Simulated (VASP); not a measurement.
# In (I4/mmm) in VASP: further runs

In is run at these levels: LDA; tasks: single point, relaxation of volume and atoms at fixed shape.

Everything below comes from runs of VASP 6.6.1. Logs are shortened: lines on timing, memory, paths and dates and some standing lists are left out, and cuts for length are marked.

### 1 The cell of the first run

It takes space group I4/mmm (No. 139, tetragonal). Conventional cell: a = 3.186 Å, b = 3.186 Å, c = 4.849 Å, α = 90.00°, β = 90.00°, γ = 90.00°. Within 4.2 Å of In (site symmetry 4/mmm) lie 12 In at 3.19 to 3.31 Å.

### 2 Single point, LDA

File INCAR:

```
PREC = Accurate ; ENCUT = 500
EDIFF = 1E-6 ; ISMEAR = 1
SIGMA = 0.1 ; LREAL = F
LASPH = T ; NELM = 120
ALGO = Normal ; ISIF = 2
LWAVE = F ; LCHARG = F
NBANDS = 12 ; GGA_COMPAT = F
```

File KPOINTS:

```
Automatic mesh
0
Gamma
  10 10 10
```

File POSCAR:

```
In
1.0
   -1.5931089774      1.5931089774      2.4244518062
    1.5931089774     -1.5931089774      2.4244518062
    1.5931089774      1.5931089774     -2.4244518062
In
1
Direct
    0.0000000000      0.0000000000      0.0000000000
```

Potentials or basis: VASP PAW LDA potentials, release 64 (In_d).

Run with:

```sh
> cat potpaw_LDA.64/In_d/POTCAR > POTCAR
> mpirun -np 1 vasp_std > vasp.out
```

OUTCAR:

```text
PREC = Accurate
   ENCUT = 500
   EDIFF = 1E-6
   ISMEAR = 1
   LREAL = F
   LASPH = T
   NELM = 120
   ISIF = 2

 ion  position               nearest neighbor table
   1  0.000  0.000  0.000-

  LATTYP: Found a body centered tetragonal cell.
 ALAT       =     3.1862179548
 C/A-ratio  =     1.5218367611

  Lattice vectors:

 A1 = (  -1.5931089774,   1.5931089774,   2.4244518062)
 A2 = (   1.5931089774,  -1.5931089774,   2.4244518062)
 A3 = (   1.5931089774,   1.5931089774,  -2.4244518062)

Analysis of symmetry for initial positions (statically):
=====================================================================
 Subroutine PRICEL returns:
 Original cell was already a primitive cell.

 Routine SETGRP: Setting up the symmetry group for a
 body centered tetragonal supercell.

 Subroutine GETGRP returns: Found 16 space group operations
 (whereof 16 operations were pure point group operations)
 out of a pool of 16 trial point group operations.

The static configuration has the point symmetry D_4h.

Analysis of symmetry for dynamics (positions and initial velocities):
=====================================================================
 Subroutine PRICEL returns:
 Original cell was already a primitive cell.

 Routine SETGRP: Setting up the symmetry group for a
 body centered tetragonal supercell.

 Subroutine GETGRP returns: Found 16 space group operations
 (whereof 16 operations were pure point group operations)
 out of a pool of 16 trial point group operations.

The dynamic configuration has the point symmetry D_4h.

 Subroutine INISYM returns: Found 16 space group operations
 (whereof 16 operations are pure point group operations),
 and found     1 'primitive' translations

----------------------------------------------------------------------------------------

                                     Primitive cell

  volume of cell :      24.6130

  direct lattice vectors                    reciprocal lattice vectors
    -1.593108977  1.593108977  2.424451806     0.000000000  0.313851725  0.206232188
     1.593108977 -1.593108977  2.424451806     0.313851725  0.000000000  0.206232188
     1.593108977  1.593108977 -2.424451806     0.313851725  0.313851725  0.000000000

  length of vectors
     3.309676569  3.309676569  3.309676569     0.375545763  0.375545763  0.443853365

  position of ions in fractional coordinates (direct lattice)
     0.000000000  0.000000000  0.000000000

[... 75 lines left out ...]
   EDIFF  = 0.1E-05   stopping-criterion for ELM
   LREAL  =      F    real-space projection
   EDIFFG = 0.1E-04   stopping-criterion for IOM
   NSW    =      0    number of steps for IOM
   IBRION =     -1    ionic relax: 0-MD 1-quasi-New 2-CG
   NFREE  =      0    steps in history (QN), initial steepest desc. (CG)
   ISIF   =      2    stress and relaxation
   ISYM   =      2    0-nonsym 1-usesym 2-fastsym
   POTIM  = 0.5000    time-step for ionic-motion
   TEBEG  =    0.0;   TEEND  =   0.0 temperature during run
   PSTRESS=    0.0 pullay stress
   NELECT =      13.0000    total number of electrons
   NUPDOWN=      -1.0000    fix difference up-down
   EMIN   =  10.00;   EMAX   =-10.00  energy-range for DOS
   EFERMI =   0.00;   METHOD = LEGACY
   ISMEAR =     1;   SIGMA  =   0.10  broadening in eV -4-tet -1-fermi 0-gaus
   EFERMI_NEDOS =   21; number of points for ismear=-14 and -15
   IALGO  =     38    algorithm
   IMIX   =      4    mixing-type and parameters
     AMIX     =   0.40;   BMIX     =  1.00
     AMIX_MAG =   1.60;   BMIX_MAG =  1.00
  volume/ion in A,a.u.               =      24.61       166.10
  Fermi-wavevector in a.u.,A,eV,Ry     =   1.323329  2.500729 23.826512  1.751199
  Thomas-Fermi vector in A             =   2.452945
   LORBIT       =      0    0 simple, 1 ext, 2 COOP (PROOUT), +10 PAW based schemes
   GGA     = CA    functional components
   LHFCALC =     F    Hartree Fock is set to
   AEXX    =    0.0000 exact exchange contribution
   IVDW    =     0    specifies the selected vdW correction
   LEPSILON=     F    determine dielectric tensor
   LRPA    =     F    only Hartree local field effects (RPA)
 non-spin polarized calculation
 Methfessel and Paxton  Order N= 1 SIGMA  =   0.10
  energy-cutoff  :      500.00
  volume of cell :       24.61
 maximum number of plane-waves:       644
   NGX = 13   NGY = 13   NGZ = 13

 number of electron      13.0000004 magnetization

 Free energy of the ion-electron system (eV)
  ---------------------------------------------------
  ext. energy  EPLUGINS =         0.00000000
  ---------------------------------------------------
  free energy    TOTEN  =        -3.22244218 eV

  energy without entropy =       -3.22225082  energy(sigma->0) =       -3.22237839

 E-fermi :   7.9211     XC(G=0): -10.8201

 val. band max:        7.9029956923   @ k =  -0.2000   0.3000   0.2000
 cond. band min:       7.9672861588   @ k =   0.5000   0.3000  -0.0000
 fundamental gap:      0.0642904665
 Fermi energy:         7.9211450583

 k-point     1 :       0.0000    0.0000    0.0000
  band No.  band energies     occupation
      1      -6.7679      2.00000
      2      -6.6475      2.00000
      3      -6.6475      2.00000
      4      -6.5497      2.00000
      5      -6.4210      2.00000
      6      -2.0637      2.00000
      7      18.9154      0.00000
      8      18.9154      0.00000
      9      19.0981      0.00000
     10      19.7413      0.00000
     11      22.5066      0.00000
     12      22.5890      0.00000
[... 331 lines left out ...]
 k-point    24 :       0.4000    0.3000    0.0000
  band No.  band energies     occupation
      1      -6.7985      2.00000
      2      -6.6354      2.00000
      3      -6.4612      2.00000
      4      -6.4556      2.00000
      5      -6.3125      2.00000
      6       5.1155      2.00000
      7       6.4236      2.00000
      8       9.4050     -0.00000
      9      13.2813      0.00000
     10      16.4814      0.00000
     11      23.3305      0.00000
     12      24.9010      0.00000

 [... further k-points ...]
[... 5 lines left out ...]
  --------------------------------------------------------------------------------------
  -------------------------------------------------------------------------------------
  Total        0.1838020      0.1838020     -0.3417557      0.0000000      0.0000000      0.0000000
  in kB       11.9645492     11.9645492    -22.2465054      0.0000000      0.0000000      0.0000000
  external PRESSURE =       0.5608643 kB  Pullay stress =       0.0000000 kB

 VOLUME and BASIS-vectors are now :
 -----------------------------------------------------------------------------
  energy-cutoff  :      500.00
  volume of cell :       24.61
      direct lattice vectors                 reciprocal lattice vectors
    -1.593108977  1.593108977  2.424451806     0.000000000  0.313851725  0.206232188
     1.593108977 -1.593108977  2.424451806     0.313851725  0.000000000  0.206232188
     1.593108977  1.593108977 -2.424451806     0.313851725  0.313851725  0.000000000

 POSITION                                       TOTAL-FORCE (eV/Angst)
 -----------------------------------------------------------------------------------
      0.00000      0.00000      0.00000         0.000000      0.000000     -0.000000
 -----------------------------------------------------------------------------------
    total drift:                                0.000000      0.000000      0.000000

  FREE ENERGIE OF THE ION-ELECTRON SYSTEM (eV)
  ---------------------------------------------------
  free  energy   TOTEN  =        -3.2224421772 eV

  energy  without entropy=       -3.2222508165  energy(sigma->0) =       -3.22237839
```

stdout:

```text
POSCAR found type information on POSCAR In
 POSCAR found :  1 types and       1 ions
 scaLAPACK will be used
 LDA part: xc-table for (Slater(with rela. corr.)+CA(PZ))
 , standard interpolation
 POSCAR, INCAR and KPOINTS ok, starting setup
 FFT: planning ... GRIDC
 FFT: planning ... GRID_SOFT
 FFT: planning ... GRID
 WAVECAR not read
 entering main loop
```

It took 16 s on 1 thread of Intel Xeon 8481C, shared host; peak memory 0.14 GiB.

What came out:

```yaml
Free_energy: -3.2224 eV
Pressure: 0.1 GPa
Band_gap_on_the_k_mesh: zero (an odd number of electrons rules out a gap without spin polarisation)
```

Levels at points of the mesh, in eV from the Fermi level:
| k point | band 3 | band 4 | band 5 | band 6 | band 7 | band 8 | band 9 | band 10 |
| --- | --- | --- | --- | --- | --- | --- | --- | --- |
| (0.00, 0.00, 0.00) | -14.57 | -14.47 | -14.34 | -9.98 | 10.99 | 10.99 | 11.18 | 11.82 |
| (0.50, 0.00, 0.00) | -14.55 | -14.24 | -14.20 | -4.38 | -3.61 | 7.82 | 9.53 | 11.36 |
| (0.50, 0.50, 0.00) | -14.24 | -14.22 | -14.11 | -2.12 | -1.56 | 3.61 | 4.03 | 7.43 |
| (0.50, 0.50, 0.50) | -14.22 | -14.19 | -14.19 | -2.91 | -2.88 | 4.86 | 4.86 | 8.60 |

Caveat: spin-orbit coupling is left out, which moves the levels of the heavy elements.

### 3 Relaxation of volume and atoms at fixed shape, LDA

This run uses another cell than the first one, of 26.14 Å³/atom.

File INCAR:

```
SYSTEM = In
PREC = Accurate ; ENCUT = 500
EDIFF = 1E-7 ; ISMEAR = 1
SIGMA = 0.1 ; LREAL = .FALSE.
LASPH = .TRUE. ; NELM = 120
ALGO = Normal ; ISIF = 8
LWAVE = .FALSE. ; LCHARG = .FALSE.
GGA = CA ; IBRION = 2
NSW = 50 ; EDIFFG = -0.03
GGA_COMPAT = .FALSE. ; NELMIN = 4
```

File KPOINTS:

```
regular mesh
0
G
  10 10 10
  0 0 0
```

File POSCAR:

```
In
1.0
   -1.6254700000      1.6254700000      2.4737000000
    1.6254700000     -1.6254700000      2.4737000000
    1.6254700000      1.6254700000     -2.4737000000
In
1
Direct
    0.0000000000      0.0000000000      0.0000000000
```

Potentials or basis: VASP PAW LDA potentials, release 64 (In_d).

Run with:

```sh
> cat potpaw_LDA.64/In_d/POTCAR > POTCAR
> mpirun -np 1 vasp_std > vasp.out
```

Run time: 38 s. Hardware: 1 thread of Intel Xeon 8481C, shared host; peak memory 0.17 GiB.

Results (log left out):

```
Free energy                           : -3.2231 eV
Relaxed volume                        : 24.56 Å³/atom
Relaxed cell                          : a = 3.307 Å, b = 3.307 Å, c = 3.307 Å, α = 122.45°, β = 122.45°, γ = 85.80°
Space group after relaxing (to 0.1 Å) : I4/mmm (No. 139)
Energy gained by relaxing             : 13.0 meV/atom
Ionic steps                           : 2
Pressure after relaxing               : 0.2 GPa
Band gap on the k mesh                : zero (an odd number of electrons rules out a gap without spin polarisation)
```

Stress tensor (GPa, compression positive):
```
 1.32  0.00  0.00
 0.00  1.32  0.00
 0.00  0.00 -2.11
```

Step by step:
```
step  energy change (eV)  largest force (eV/Å)  pressure (GPa)  volume (Å³)
   1              0.0000                0.0000           -2.62        26.14
   2             -0.0130                0.0000            0.17        24.56
```

Final structure:
```yaml
crystal:
  lattice:
    - [-1.59192, 1.59192, 2.42264]
    - [1.59192, -1.59192, 2.42264]
    - [1.59192, 1.59192, -2.42264]
  atoms:
    - { symbol: In, position: [0.00000, 0.00000, 0.00000] }
```

Levels at points of the mesh, in eV from the Fermi level:
```csv
k point,band 2,band 3,band 4,band 5,band 6,band 7,band 8,band 9,band 10
"(0.00, 0.00, 0.00)",-14.57,-14.57,-14.47,-14.34,-10.00,11.01,11.01,11.20,11.82
"(0.50, 0.00, 0.00)",-14.66,-14.55,-14.24,-14.20,-4.38,-3.62,7.83,9.55,11.37
"(0.50, 0.50, 0.00)",-14.78,-14.24,-14.22,-14.11,-2.13,-1.55,3.61,4.04,7.44
"(0.50, 0.50, 0.50)",-14.77,-14.22,-14.19,-14.19,-2.91,-2.89,4.86,4.86,8.61
```

Caveat: spin-orbit coupling is left out, which moves the levels of the heavy elements. Zero-point motion and thermal expansion aren't in these numbers.

The gap in the log of VASP goes by the Fermi energy; the results here count the filled bands.